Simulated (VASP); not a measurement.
# Ga4O (P-6m2) in VASP: single point with PBE

Aim: the single point of Ga4O with PBE.

Program: VASP 6.6.1. These are calculated values, not measurements. Logs are shortened: lines on timing, memory, paths and dates and some standing lists are left out, and cuts for length are marked.

## Step 1: The cell of the first run

The structure is hexagonal, space group P-6m2 (No. 187). Conventional cell: a = 6.117 Å, b = 6.117 Å, c = 2.794 Å, α = 90.00°, β = 90.00°, γ = 120.00°. Within 3.1 Å of Ga (site symmetry mm2) lie 2 O at 2.25 Å and 8 Ga at 2.79 to 3.06 Å. Ga (site symmetry mm2) has 2 O at 2.25 Å and 8 Ga at 2.79 to 3.06 Å within 3.1 Å. Ga (site symmetry -6m2) has 8 Ga at 2.79 to 3.06 Å and 6 O at 3.80 Å within 3.8 Å. O (site symmetry -6m2) has 6 Ga at 2.25 Å and 2 O at 2.79 Å within 3.0 Å.

## Step 2: Single point, PBE

INCAR reads:

```
SYSTEM = Ga4O
  PREC = Accurate
  ENCUT = 600
  EDIFF = 1E-6
  ISMEAR = 0
  SIGMA = 0.2
  LREAL = .FALSE.
  LASPH = .TRUE.
  NELM = 120
  ALGO = Normal
  ISIF = 2
  LWAVE = .FALSE.
  LCHARG = .FALSE.
  GGA = PE
  NBANDS = 69
  GGA_COMPAT = .FALSE.
```

KPOINTS reads:

```
Automatic mesh
0
G
  8 4 2
  0 0 0
```

POSCAR reads:

```
Ga4O
1.0
    0.0000000000      0.0000000000      2.7939179410
    6.1166620867      0.0000000000      0.0000000000
    0.0000000000     10.5943695069      0.0000000000
Ga O
8 2
Direct
    0.5000000000      0.7500600901      0.4166466366
    0.5000000000      0.2500600901      0.9166466366
    0.5000000000      0.0000000000      0.1667067268
    0.5000000000      0.5000000000      0.6667067268
    0.5000000000      0.2499399099      0.4166466366
    0.5000000000      0.7499399099      0.9166466366
    0.5000000000      0.5000000000      0.1666666667
    0.5000000000      0.0000000000      0.6666666667
    0.0000000000      1.0000000000      0.3333333333
    0.0000000000      0.5000000000      0.8333333333
```

Potentials or basis: VASP PAW PBE potentials, release 64 (Ga_d, O).

Launch:

```bash
cat potpaw_PBE.64/Ga_d/POTCAR potpaw_PBE.64/O/POTCAR > POTCAR
mpirun -np 1 vasp_std > vasp.out
```

OUTCAR:

```text
SYSTEM = Ga4O
   PREC = Accurate
   ENCUT = 600
   EDIFF = 1E-6
   ISMEAR = 0
   LREAL = .FALSE.
   LASPH = .TRUE.
   NELM = 120
   ISIF = 2
   GGA = PE

 ion  position               nearest neighbor table
   1  0.500  0.750  0.417-   9 2.25   9 2.25
   2  0.500  0.250  0.917-  10 2.25  10 2.25
   3  0.500  0.000  0.167-   9 2.25   9 2.25
   4  0.500  0.500  0.667-  10 2.25  10 2.25
   5  0.500  0.250  0.417-   9 2.25   9 2.25
   6  0.500  0.750  0.917-  10 2.25  10 2.25
   7  0.500  0.500  0.167-
   8  0.500  0.000  0.667-
   9  0.000  0.000  0.333-   3 2.25   3 2.25   5 2.25   1 2.25   1 2.25   5 2.25
  10  0.000  0.500  0.833-   4 2.25   4 2.25   6 2.25   2 2.25   2 2.25   6 2.25

  LATTYP: Found a simple orthorhombic cell.
 ALAT       =     2.7939179410
 B/A-ratio  =     2.1892776437
 C/A-ratio  =     3.7919401108

  Lattice vectors:

 A1 = (   0.0000000000,   0.0000000000,   2.7939179410)
 A2 = (   6.1166620867,   0.0000000000,   0.0000000000)
 A3 = (   0.0000000000,  10.5943695069,   0.0000000000)

Analysis of symmetry for initial positions (statically):
=====================================================================
 Subroutine PRICEL returns following result:

  LATTYP: Found a hexagonal cell.
 ALAT       =     6.1166620867
 C/A-ratio  =     0.4567716675

  Lattice vectors:

 A1 = (  -6.1166620867,   0.0000000000,   0.0000000000)
 A2 = (   3.0583310433,  -5.2971847535,   0.0000000000)
 A3 = (   0.0000000000,   0.0000000000,   2.7939179410)

   2 primitive cells build up your supercell.

 Routine SETGRP: Setting up the symmetry group for a
 simple orthorhombic supercell.

 Subroutine GETGRP returns: Found  4 space group operations
 (whereof  4 operations were pure point group operations)
 out of a pool of  8 trial point group operations.

The static configuration has the point symmetry C_2v.

Analysis of symmetry for dynamics (positions and initial velocities):
=====================================================================
 Subroutine PRICEL returns following result:

  LATTYP: Found a hexagonal cell.
 ALAT       =     6.1166620867
 C/A-ratio  =     0.4567716675

  Lattice vectors:

 A1 = (  -6.1166620867,   0.0000000000,   0.0000000000)
 A2 = (   3.0583310433,  -5.2971847535,   0.0000000000)
 A3 = (   0.0000000000,   0.0000000000,   2.7939179410)

   2 primitive cells build up your supercell.

 Routine SETGRP: Setting up the symmetry group for a
 simple orthorhombic supercell.

 Subroutine GETGRP returns: Found  4 space group operations
 (whereof  4 operations were pure point group operations)
 out of a pool of  8 trial point group operations.

The dynamic configuration has the point symmetry C_2v.

 Subroutine INISYM returns: Found  4 space group operations
 (whereof  4 operations are pure point group operations),
 and found     2 'primitive' translations

----------------------------------------------------------------------------------------

                                     Primitive cell

  volume of cell :      90.5260

  direct lattice vectors                    reciprocal lattice vectors
    -6.116662087  0.000000000  0.000000000    -0.163487861 -0.094389760  0.000000000
     3.058331043 -5.297184753  0.000000000     0.000000000 -0.188779521  0.000000000
     0.000000000  0.000000000  2.793917941     0.000000000  0.000000000  0.357920319

  length of vectors
     6.116662087  6.116662087  2.793917941     0.188779521  0.188779521  0.357920319

  position of ions in fractional coordinates (direct lattice)
     0.833293273  0.166706727  0.500000000
     0.833293273  0.666586546  0.500000000
     0.333413454  0.166706727  0.500000000
     0.333333333  0.666666667  0.500000000
     0.666666667  0.333333333  0.000000000

  ion indices of the primitive-cell ions
   primitive index   ion index
                 1           1
                 2           3
                 3           5
                 4           8
                 5           9

----------------------------------------------------------------------------------------

 KPOINTS: Automatic mesh

Automatic generation of k-mesh.
 Grid dimensions read from file:
 generate k-points for:    8    4    2

 Generating k-lattice:

  Cartesian coordinates                     Fractional coordinates (reciprocal lattice)
     0.000000000  0.000000000  0.044740040     0.125000000  0.000000000  0.000000000
     0.040871965  0.000000000  0.000000000     0.000000000  0.250000000  0.000000000
     0.000000000  0.047194880  0.000000000     0.000000000  0.000000000  0.500000000

  Length of vectors
     0.044740040  0.040871965  0.047194880

  Shift w.r.t. Gamma in fractional coordinates (k-lattice)
     0.000000000  0.000000000  0.000000000

 Subroutine IBZKPT returns following result:
 ===========================================

 Found     30 irreducible k-points:

 Following reciprocal coordinates:
            Coordinates               Weight
  0.000000  0.000000  0.000000      1.000000
  0.125000  0.000000  0.000000      2.000000
  0.250000  0.000000  0.000000      2.000000
  0.375000  0.000000  0.000000      2.000000
  0.500000  0.000000  0.000000      1.000000
  0.000000  0.250000  0.000000      2.000000
[... 16 lines left out ...]
  0.250000  0.250000  0.500000      4.000000
  0.375000  0.250000  0.500000      4.000000
 [... further k-points ...]
   k-points           NKPTS =     30   k-points in BZ     NKDIM =     30   number of bands    NBANDS=     69
   number of dos      NEDOS =    301   number of ions     NIONS =     10
   total plane-waves  NPLWV = 108000
   dimension x,y,z NGX =    24 NGY =   50 NGZ =   90
   dimension x,y,z NGXF=    48 NGYF=  100 NGZF=  180
   ions per type =               8   2
   NGX,Y,Z   is equivalent  to a cutoff of  14.28, 13.59, 14.12 a.u.
   NGXF,Y,Z  is equivalent  to a cutoff of  28.56, 27.18, 28.25 a.u.
 SYSTEM =  Ga4O
   PREC   = accura    normal or accurate (medium, high low for compatibility)
   ISTART =      0    job   : 0-new  1-cont  2-samecut
   ICHARG =      2    charge: 1-file 2-atom 10-const
   ISPIN  =      1    spin polarized calculation?
   LNONCOLLINEAR =      F non collinear calculations
   LSORBIT =      F    spin-orbit coupling
   LASPH  =      T    aspherical Exc in radial PAW
   ENCUT  =  600.0 eV  44.10 Ry    6.64 a.u.   5.58 12.22 21.16*2*pi/ulx,y,z
   NELM   =    120;   NELMIN=  2; NELMDL= -5     # of ELM steps
   EDIFF  = 0.1E-05   stopping-criterion for ELM
   LREAL  =      F    real-space projection
[... 7 lines left out ...]
   TEBEG  =    0.0;   TEEND  =   0.0 temperature during run
   PSTRESS=    0.0 pullay stress
   NELECT =     116.0000    total number of electrons
   NUPDOWN=      -1.0000    fix difference up-down
   EMIN   =  10.00;   EMAX   =-10.00  energy-range for DOS
   EFERMI =   0.00;   METHOD = LEGACY
   ISMEAR =     0;   SIGMA  =   0.20  broadening in eV -4-tet -1-fermi 0-gaus
   EFERMI_NEDOS =   21; number of points for ismear=-14 and -15
   IALGO  =     38    algorithm
   IMIX   =      4    mixing-type and parameters
     AMIX     =   0.40;   BMIX     =  1.00
     AMIX_MAG =   1.60;   BMIX_MAG =  1.00
  volume/ion in A,a.u.               =      18.11       122.18
  Fermi-wavevector in a.u.,A,eV,Ry     =   1.411323  2.667014 27.100527  1.991833
  Thomas-Fermi vector in A             =   2.533186
   LORBIT       =      0    0 simple, 1 ext, 2 COOP (PROOUT), +10 PAW based schemes
   GGA     = PE    functional components
   LHFCALC =     F    Hartree Fock is set to
   AEXX    =    0.0000 exact exchange contribution
   IVDW    =     0    specifies the selected vdW correction
   LEPSILON=     F    determine dielectric tensor
   LRPA    =     F    only Hartree local field effects (RPA)
 non-spin polarized calculation
 Gauss-broadening in eV      SIGMA  =   0.20
  energy-cutoff  :      600.00
  volume of cell :      181.05
 maximum number of plane-waves:      6088
 NGX is ok and might be reduce to    24

 number of electron     115.9999953 magnetization

 Free energy of the ion-electron system (eV)
  ---------------------------------------------------
  ext. energy  EPLUGINS =         0.00000000
  ---------------------------------------------------
  free energy    TOTEN  =       -35.47147823 eV

  energy without entropy =      -35.36296303  energy(sigma->0) =      -35.41722063

 E-fermi :   4.5168     XC(G=0): -10.5475

 val. band max:        4.4954905029   @ k =   0.3750   0.2500   0.5000
 cond. band min:       4.5455270797   @ k =   0.2500   0.0000   0.5000
 fundamental gap:      0.0500365768
 Fermi energy:         4.5168458652

 k-point     1 :       0.0000    0.0000    0.0000
  band No.  band energies     occupation
      1     -14.8211      2.00000
      2     -14.8144      2.00000
      3     -10.4202      2.00000
      4     -10.3978      2.00000
      5     -10.3818      2.00000
      6     -10.3762      2.00000
[... 61 lines left out ...]
     68      11.8015      0.00000
     69      11.8039      0.00000

 k-point     2 :       0.1250    0.0000    0.0000
  band No.  band energies     occupation
      1     -14.7248      2.00000
      2     -14.7190      2.00000
      3     -10.3772      2.00000
      4     -10.3515      2.00000
      5     -10.3392      2.00000
      6     -10.3337      2.00000
[... 61 lines left out ...]
     68      11.5638      0.00000
     69      11.6637      0.00000

 k-point     3 :       0.2500    0.0000    0.0000
  band No.  band energies     occupation
      1     -14.4814      2.00000
      2     -14.4779      2.00000
      3     -10.3106      2.00000
      4     -10.2791      2.00000
      5     -10.2772      2.00000
      6     -10.2716      2.00000
[... 1501 lines left out ...]
     68       9.1944      0.00000
     69       9.8011      0.00000

 k-point    24 :       0.3750    0.2500    0.5000
  band No.  band energies     occupation
      1     -14.2198      2.00000
      2     -14.2198      2.00000
      3     -10.2759      2.00000
      4     -10.2759      2.00000
      5     -10.2688      2.00000
      6     -10.2688      2.00000
[... 61 lines left out ...]
     68       8.0114      0.00000
     69       8.7799      0.00000

 [... further k-points ...]
[... 5 lines left out ...]
  --------------------------------------------------------------------------------------
  -------------------------------------------------------------------------------------
  Total       -0.6216150     -0.1356132      1.7020780      0.0000000      0.0000000      0.0000000
  in kB       -5.5008374     -1.2000777     15.0621442      0.0000000      0.0000000      0.0000000
  external PRESSURE =       2.7870764 kB  Pullay stress =       0.0000000 kB

 VOLUME and BASIS-vectors are now :
 -----------------------------------------------------------------------------
  energy-cutoff  :      600.00
  volume of cell :      181.05
      direct lattice vectors                 reciprocal lattice vectors
     0.000000000  0.000000000  2.793917941     0.000000000  0.000000000  0.357920319
     6.116662087  0.000000000  0.000000000     0.163487861  0.000000000  0.000000000
     0.000000000 10.594369507  0.000000000     0.000000000  0.094389760  0.000000000

 POSITION                                       TOTAL-FORCE (eV/Angst)
 -----------------------------------------------------------------------------------
      4.58786      4.41411      1.39696        -0.084712      0.077653     -0.000000
      1.52953      9.71129      1.39696        -0.084712      0.077653     -0.000000
      0.00000      1.76615      1.39696         0.000000     -0.104392      0.000000
      3.05833      7.06334      1.39696         0.000000     -0.104392      0.000000
      1.52880      4.41411      1.39696         0.084712      0.077653      0.000000
      4.58713      9.71129      1.39696         0.084712      0.077653      0.000000
      3.05833      1.76573      1.39696         0.000000     -0.026269     -0.000000
      0.00000      7.06291      1.39696         0.000000     -0.026269     -0.000000
      0.00000      3.53146      0.00000         0.000000     -0.024644      0.000000
      3.05833      8.82864      0.00000         0.000000     -0.024644      0.000000
 -----------------------------------------------------------------------------------
    total drift:                                0.000000      0.000167      0.000000

  FREE ENERGIE OF THE ION-ELECTRON SYSTEM (eV)
  ---------------------------------------------------
  free  energy   TOTEN  =       -35.4714782338 eV

  energy  without entropy=      -35.3629630256  energy(sigma->0) =      -35.41722063
```

It took 11 min on 1 thread of Oxide Virtual Turin-like, shared host; peak memory 0.49 GiB.

Results:

```yaml
Free_energy: -35.4715 eV
Pressure: 0.3 GPa
Largest_force: 0.115 eV/Å
Band_gap_on_the_k_mesh: zero (bands 58 and 59 overlap by 1.09 eV)
```

Forces in eV/Å, atoms in the order of the input:
```
Ga  -0.085  0.078  0.000
Ga  -0.085  0.078  0.000
Ga   0.000 -0.104  0.000
Ga   0.000 -0.104  0.000
Ga   0.085  0.078  0.000
Ga   0.085  0.078  0.000
Ga   0.000 -0.026  0.000
Ga   0.000 -0.026  0.000
O    0.000 -0.025  0.000
O    0.000 -0.025  0.000
```

Stress tensor (GPa, compression positive):
```
-0.55  0.00  0.00
 0.00 -0.12  0.00
 0.00  0.00  1.51
```

The gap in the log of VASP goes by the Fermi energy; the results here count the filled bands.